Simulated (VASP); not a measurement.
Sc3Cu2, 5 atoms in the cell. The structure is trigonal, space group R-3m (No. 166). Conventional cell: a = 3.350 Å, b = 3.350 Å, c = 31.438 Å, α = 90.00°, β = 90.00°, γ = 120.00°. Sc (site symmetry 3m) has 3 Cu at 2.73 Å and 9 Sc at 3.35 to 3.37 Å within 3.6 Å. Sc (site symmetry -3m) has 6 Cu at 2.74 Å and 6 Sc at 3.35 Å within 3.6 Å. Cu (site symmetry 3m) has 6 Sc at 2.73 to 2.74 Å and 6 Cu at 3.35 Å within 3.6 Å. The cell was generated, and may not be a known phase.

| Property | Result |
| --- | --- |
| Program | VASP 6.6.1 |
| Task | single point |
| Functional | PBE |
| Potentials or basis | VASP PAW PBE potentials, release 64 (Sc_sv, Cu) |
| Cutoff | 520 eV |
| k mesh | 6 × 6 × 6 |
| Occupations | gaussian, width 0.1 eV |
| Spin | no spin polarisation |
| Dipole correction | no |
| Further INCAR settings | ALGO = Fast; EDIFF = 1e-06; NBANDS = 36 |

Potentials or basis: VASP PAW PBE potentials, release 64 (Sc_sv, Cu).

Command:

```sh
$ cat potpaw_PBE.64/Sc_sv/POTCAR potpaw_PBE.64/Cu/POTCAR > POTCAR
$ mpirun -np 1 vasp_std > vasp.out
```

Hardware: 1 thread of Intel(R) Xeon(R) 6975P-C (Granite Rapids) (shared host).

Estimate the wall time of this run.

Wall time 20 min on 1 thread of Intel(R) Xeon(R) 6975P-C (Granite Rapids) (shared host), peak memory 0.98 GiB. Counts: scf iterations 18, k points 32.
